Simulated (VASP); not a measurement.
# CsCl (Fm-3m) in VASP: further runs

The runs below take CsCl through single point, with PBE+D3(BJ).

Everything below comes from runs of VASP 6.6.1. Logs are shortened: lines on timing, memory, paths and dates and some standing lists are left out, and cuts for length are marked.

**1. The cell of the first run**

It takes space group Fm-3m (No. 225, cubic). Conventional cell: a = 6.967 Å, b = 6.967 Å, c = 6.967 Å, α = 90.00°, β = 90.00°, γ = 90.00°. Cs (site symmetry m-3m) has 6 Cl at 3.48 Å within 4.6 Å. Within 4.6 Å of Cl (site symmetry m-3m) lie 6 Cs at 3.48 Å.

**2. Single point, PBE+D3(BJ)**

Contents of INCAR:

```
PREC = Accurate ; ENCUT = 500
EDIFF = 1E-6 ; ISMEAR = 0
SIGMA = 0.02 ; LREAL = F
LASPH = T ; NELM = 120
ALGO = Normal ; ISIF = 2
LWAVE = F ; LCHARG = T
GGA = PE ; IVDW = 12
LELF = T ; LVHAR = T
NBANDS = 15 ; GGA_COMPAT = F
```

Contents of KPOINTS:

```
regular mesh
0
Gamma
  6 6 6
```

Contents of POSCAR:

```
CsCl
1.0
    0.0000000000      3.4836044835      3.4836044835
    3.4836044835      0.0000000000      3.4836044835
    3.4836044835      3.4836044835      0.0000000000
Cs Cl
1 1
Direct
    0.0000000000      0.0000000000      0.0000000000
    0.5000000000      0.5000000000      0.5000000000
```

Potentials or basis: VASP PAW PBE potentials, release 64 (Cs_sv, Cl).

Started as:

```
$ cat potpaw_PBE.64/Cs_sv/POTCAR potpaw_PBE.64/Cl/POTCAR > POTCAR
$ mpirun -np 1 vasp_std > vasp.out
```

OUTCAR:

```text
PREC = Accurate
   ENCUT = 500
   EDIFF = 1E-6
   ISMEAR = 0
   LREAL = F
   LASPH = T
   NELM = 120
   ISIF = 2
   GGA = PE
   IVDW = 12
 IVDW          = 12

 ion  position               nearest neighbor table
   1  0.000  0.000  0.000-
   2  0.500  0.500  0.500-

  LATTYP: Found a face centered cubic cell.
 ALAT       =     6.9672089670

  Lattice vectors:

 A1 = (   0.0000000000,   3.4836044835,   3.4836044835)
 A2 = (   3.4836044835,   0.0000000000,   3.4836044835)
 A3 = (   3.4836044835,   3.4836044835,   0.0000000000)

Analysis of symmetry for initial positions (statically):
=====================================================================
 Subroutine PRICEL returns:
 Original cell was already a primitive cell.

 Routine SETGRP: Setting up the symmetry group for a
 face centered cubic supercell.

 Subroutine GETGRP returns: Found 48 space group operations
 (whereof 48 operations were pure point group operations)
 out of a pool of 48 trial point group operations.

The static configuration has the point symmetry O_h .

Analysis of symmetry for dynamics (positions and initial velocities):
=====================================================================
 Subroutine PRICEL returns:
 Original cell was already a primitive cell.

 Routine SETGRP: Setting up the symmetry group for a
 face centered cubic supercell.

 Subroutine GETGRP returns: Found 48 space group operations
 (whereof 48 operations were pure point group operations)
 out of a pool of 48 trial point group operations.

The dynamic configuration has the point symmetry O_h .

 Subroutine INISYM returns: Found 48 space group operations
 (whereof 48 operations are pure point group operations),
 and found     1 'primitive' translations

----------------------------------------------------------------------------------------

                                     Primitive cell

  volume of cell :      84.5506

  direct lattice vectors                    reciprocal lattice vectors
     0.000000000  3.483604484  3.483604484    -0.143529497  0.143529497  0.143529497
     3.483604484  0.000000000  3.483604484     0.143529497 -0.143529497  0.143529497
     3.483604484  3.483604484  0.000000000     0.143529497  0.143529497 -0.143529497

  length of vectors
     4.926560707  4.926560707  4.926560707     0.248600382  0.248600382  0.248600382

  position of ions in fractional coordinates (direct lattice)
     0.000000000  0.000000000  0.000000000
     0.500000000  0.500000000  0.500000000

  ion indices of the primitive-cell ions
   primitive index   ion index
                 1           1
                 2           2

----------------------------------------------------------------------------------------

 KPOINTS: regular mesh

Automatic generation of k-mesh.
 Grid dimensions read from file:
 generate k-points for:    6    6    6

 Generating k-lattice:

  Cartesian coordinates                     Fractional coordinates (reciprocal lattice)
    -0.023921583  0.023921583  0.023921583     0.166666667  0.000000000  0.000000000
     0.023921583 -0.023921583  0.023921583     0.000000000  0.166666667  0.000000000
     0.023921583  0.023921583 -0.023921583     0.000000000  0.000000000  0.166666667

  Length of vectors
     0.041433397  0.041433397  0.041433397

  Shift w.r.t. Gamma in fractional coordinates (k-lattice)
     0.000000000  0.000000000  0.000000000

 Subroutine IBZKPT returns following result:
 ===========================================

 Found     16 irreducible k-points:

 Following reciprocal coordinates:
            Coordinates               Weight
  0.000000  0.000000  0.000000      1.000000
  0.166667  0.000000  0.000000      8.000000
  0.333333  0.000000  0.000000      8.000000
  0.500000  0.000000  0.000000      4.000000
  0.166667  0.166667  0.000000      6.000000
  0.333333  0.166667  0.000000     24.000000
[... 8 lines left out ...]
 -0.333333  0.333333  0.166667     24.000000
 -0.333333  0.500000  0.166667     12.000000
   k-points           NKPTS =     16   k-points in BZ     NKDIM =     16   number of bands    NBANDS=     15
   number of dos      NEDOS =    301   number of ions     NIONS =      2
   total plane-waves  NPLWV =  46656
   dimension x,y,z NGX =    36 NGY =   36 NGZ =   36
   dimension x,y,z NGXF=    72 NGYF=   72 NGZF=   72
   ions per type =               1   1
   NGX,Y,Z   is equivalent  to a cutoff of  12.15, 12.15, 12.15 a.u.
   NGXF,Y,Z  is equivalent  to a cutoff of  24.30, 24.30, 24.30 a.u.
 SYSTEM =  unknown system
   PREC   = accura    normal or accurate (medium, high low for compatibility)
   ISTART =      0    job   : 0-new  1-cont  2-samecut
   ICHARG =      2    charge: 1-file 2-atom 10-const
   ISPIN  =      1    spin polarized calculation?
   LNONCOLLINEAR =      F non collinear calculations
   LSORBIT =      F    spin-orbit coupling
   LASPH  =      T    aspherical Exc in radial PAW
   ENCUT  =  500.0 eV  36.75 Ry    6.06 a.u.   8.98  8.98  8.98*2*pi/ulx,y,z
   NELM   =    120;   NELMIN=  2; NELMDL= -5     # of ELM steps
   EDIFF  = 0.1E-05   stopping-criterion for ELM
   LREAL  =      F    real-space projection
   EDIFFG = 0.1E-04   stopping-criterion for IOM
   NSW    =      0    number of steps for IOM
   IBRION =     -1    ionic relax: 0-MD 1-quasi-New 2-CG
   NFREE  =      0    steps in history (QN), initial steepest desc. (CG)
   ISIF   =      2    stress and relaxation
   ISYM   =      2    0-nonsym 1-usesym 2-fastsym
   POTIM  = 0.5000    time-step for ionic-motion
   TEBEG  =    0.0;   TEEND  =   0.0 temperature during run
   PSTRESS=    0.0 pullay stress
   NELECT =      16.0000    total number of electrons
   NUPDOWN=      -1.0000    fix difference up-down
   EMIN   =  10.00;   EMAX   =-10.00  energy-range for DOS
   EFERMI =   0.00;   METHOD = LEGACY
   ISMEAR =     0;   SIGMA  =   0.02  broadening in eV -4-tet -1-fermi 0-gaus
   EFERMI_NEDOS =   21; number of points for ismear=-14 and -15
   IALGO  =     38    algorithm
   IMIX   =      4    mixing-type and parameters
     AMIX     =   0.40;   BMIX     =  1.00
     AMIX_MAG =   1.60;   BMIX_MAG =  1.00
  volume/ion in A,a.u.               =      42.28       285.29
  Fermi-wavevector in a.u.,A,eV,Ry     =   0.939888  1.776130 12.019237  0.883389
  Thomas-Fermi vector in A             =   2.067245
   LORBIT       =      0    0 simple, 1 ext, 2 COOP (PROOUT), +10 PAW based schemes
   GGA     = PE    functional components
   LHFCALC =     F    Hartree Fock is set to
   AEXX    =    0.0000 exact exchange contribution
   IVDW    =    12    specifies the selected vdW correction
   LEPSILON=     F    determine dielectric tensor
   LRPA    =     F    only Hartree local field effects (RPA)
 non-spin polarized calculation
 Gauss-broadening in eV      SIGMA  =   0.02
  energy-cutoff  :      500.00
  volume of cell :       84.55
 maximum number of plane-waves:      2168
   NGX = 17   NGY = 17   NGZ = 17

 number of electron      15.9999999 magnetization

 Free energy of the ion-electron system (eV)
  ---------------------------------------------------
  ext. energy  EPLUGINS =         0.00000000
  ---------------------------------------------------
  free energy    TOTEN  =        -6.62840007 eV

  energy without entropy =       -6.62840007  energy(sigma->0) =       -6.62840007

 E-fermi :  -1.3273     XC(G=0):  -7.2809

 val. band max:       -1.4964225670   @ k =   0.5000   0.5000   0.0000
 cond. band min:       3.4630910069   @ k =   0.0000   0.0000   0.0000
 fundamental gap:      4.9595135739
 Fermi energy:        -1.3272999066

 k-point     1 :       0.0000    0.0000    0.0000
  band No.  band energies     occupation
      1     -20.4158      2.00000
      2     -13.3987      2.00000
      3      -7.1306      2.00000
      4      -7.1306      2.00000
      5      -7.1306      2.00000
      6      -1.5212      2.00000
      7      -1.5212      2.00000
      8      -1.5212      2.00000
      9       3.4631      0.00000
     10       5.5383      0.00000
     11       5.5383      0.00000
     12       5.5383      0.00000
     13       6.4637      0.00000
     14       6.4637      0.00000
     15       9.3697      0.00000

 k-point     2 :       0.1667    0.0000    0.0000
  band No.  band energies     occupation
      1     -20.4067      2.00000
      2     -13.4149      2.00000
      3      -7.1593      2.00000
      4      -7.1336      2.00000
      5      -7.1336      2.00000
      6      -1.7106      2.00000
      7      -1.6176      2.00000
      8      -1.6176      2.00000
      9       4.0414      0.00000
     10       5.4327      0.00000
     11       5.8457      0.00000
     12       5.8457      0.00000
     13       6.8624      0.00000
     14       6.8624      0.00000
     15      10.2882      0.00000

 k-point     3 :       0.3333    0.0000    0.0000
  band No.  band energies     occupation
      1     -20.3883      2.00000
      2     -13.4474      2.00000
      3      -7.2165      2.00000
      4      -7.1394      2.00000
      5      -7.1394      2.00000
      6      -2.0276      2.00000
      7      -1.7985      2.00000
      8      -1.7985      2.00000
      9       5.1891      0.00000
     10       5.6596      0.00000
     11       6.6535      0.00000
     12       6.6535      0.00000
     13       7.8889      0.00000
     14       7.8889      0.00000
     15      10.5460      0.00000
[... 199 lines left out ...]
 k-point    15 :      -0.3333    0.3333    0.1667
  band No.  band energies     occupation
      1     -20.3719      2.00000
      2     -13.4352      2.00000
      3      -7.3858      2.00000
      4      -7.3688      2.00000
      5      -7.1592      2.00000
      6      -1.9466      2.00000
      7      -1.6416      2.00000
      8      -1.6116      2.00000
      9       5.4500      0.00000
     10       5.5697      0.00000
     11       6.8336      0.00000
     12       7.8279      0.00000
     13       8.3474      0.00000
     14       8.6934      0.00000
     15       9.6622      0.00000

 k-point    16 :      -0.3333    0.5000    0.1667
  band No.  band energies     occupation
      1     -20.3697      2.00000
      2     -13.4207      2.00000
      3      -7.5033      2.00000
      4      -7.3721      2.00000
      5      -7.1949      2.00000
      6      -1.8151      2.00000
      7      -1.5163      2.00000
      8      -1.5155      2.00000
      9       4.6576      0.00000
     10       6.3021      0.00000
     11       6.4403      0.00000
     12       7.9373      0.00000
     13       8.2051      0.00000
     14       8.8069      0.00000
     15       9.8214      0.00000

------------------------ aborting loop because EDIFF is reached ----------------------------------------

 Edisp (eV)   -0.33315

 E8    (eV) :    -0.1671

  FORCE on cell =-STRESS in cart. coord.  units (eV):
  Direction    XX          YY          ZZ          XY          YZ          ZX
  --------------------------------------------------------------------------------------
  -------------------------------------------------------------------------------------
  Total       0.02242     0.02242     0.02242     0.00000     0.00000     0.00000
  in kB       0.42481     0.42481     0.42481     0.00000     0.00000     0.00000
  external pressure =        0.42 kB  Pullay stress =        0.00 kB

 VOLUME and BASIS-vectors are now :
 -----------------------------------------------------------------------------
  energy-cutoff  :      500.00
  volume of cell :       84.55
      direct lattice vectors                 reciprocal lattice vectors
     0.000000000  3.483604484  3.483604484    -0.143529497  0.143529497  0.143529497
     3.483604484  0.000000000  3.483604484     0.143529497 -0.143529497  0.143529497
     3.483604484  3.483604484  0.000000000     0.143529497  0.143529497 -0.143529497

 POSITION                                       TOTAL-FORCE (eV/Angst)
 -----------------------------------------------------------------------------------
      0.00000      0.00000      0.00000        -0.000000     -0.000000     -0.000000
      3.48360      3.48360      3.48360         0.000000      0.000000      0.000000
 -----------------------------------------------------------------------------------
    total drift:                                0.000000      0.000000      0.000000

  FREE ENERGIE OF THE ION-ELECTRON SYSTEM (eV)
  ---------------------------------------------------
  free  energy   TOTEN  =        -6.9615502721 eV

  energy  without entropy=       -6.9615502721  energy(sigma->0) =       -6.96155027
```

Wall time 20 s (1 thread of AMD EPYC 7R43 (Zen 3), shared host); peak memory 0.18 GiB.

What came out:

```yaml
Free_energy: -6.9616 eV
Pressure: 0.0 GPa
Band_gap_on_the_k_mesh: 4.96 eV, indirect (least direct gap 4.98 eV)
Dispersion_energy_per_atom: -0.167 eV
```

Levels at points of the mesh, in eV from the valence-band top:
| k point | band 6 | band 7 | band 8 | band 9 | band 10 | band 11 |
| --- | --- | --- | --- | --- | --- | --- |
| (0.00, 0.00, 0.00) | -0.02 | -0.02 | -0.02 | 4.96 | 7.03 | 7.03 |
| (0.50, 0.00, 0.00) | -0.67 | -0.39 | -0.39 | 6.99 | 7.86 | 8.76 |
| (0.50, 0.50, 0.00) | -0.01 | 0.00 | 0.00 | 5.49 | 7.40 | 8.97 |

Caveat: spin-orbit coupling is left out, which moves the levels of the heavy elements. Expect the measured gap to be larger: semilocal functionals such as PBE lack the derivative discontinuity.

**3. Single point, PBE+D3(BJ)**

Contents of INCAR:

```
SYSTEM = CsCl
ALGO = Normal
EDIFF = 1E-6
ENCUT = 500
GGA = PE
GGA_COMPAT = .FALSE.
ISIF = 2
ISMEAR = 0
IVDW = 12
LASPH = .TRUE.
LCHARG = .FALSE.
LREAL = .FALSE.
LWAVE = .FALSE.
NBANDS = 15
NELM = 120
PREC = Accurate
SIGMA = 0.02
```

Contents of KPOINTS:

```
k-points
0
G
  6 6 6
  0 0 0
```

POSCAR is that of step 2.

Potentials or basis: VASP PAW PBE potentials, release 64 (Cs_sv, Cl).

Started as:

```
$ cat potpaw_PBE.64/Cs_sv/POTCAR potpaw_PBE.64/Cl/POTCAR > POTCAR
$ mpirun -np 1 vasp_std > vasp.out
```

Run time: 18 s. Hardware: 1 thread of AMD EPYC 7R43 (Zen 3), shared host; peak memory 0.18 GiB.

Results (log left out):

- Free energy: -6.9616 eV
- Pressure: 0.0 GPa
- Band gap on the k mesh: 4.96 eV, indirect (least direct gap 4.98 eV)
- Dispersion energy per atom: -0.167 eV

Levels at points of the mesh, in eV from the valence-band top:
```
           k point  band 5  band 6  band 7  band 8  band 9  band 10  band 11  band 12
(0.00, 0.00, 0.00)   -5.63   -0.02   -0.02   -0.02    4.96     7.03     7.03     7.03
(0.50, 0.00, 0.00)   -5.65   -0.67   -0.39   -0.39    6.99     7.86     8.76     8.76
(0.50, 0.50, 0.00)   -5.81   -0.01    0.00    0.00    5.49     7.40     8.97     9.27
```

Caveat: spin-orbit coupling is left out, which moves the levels of the heavy elements. A k mesh can miss the band edges.
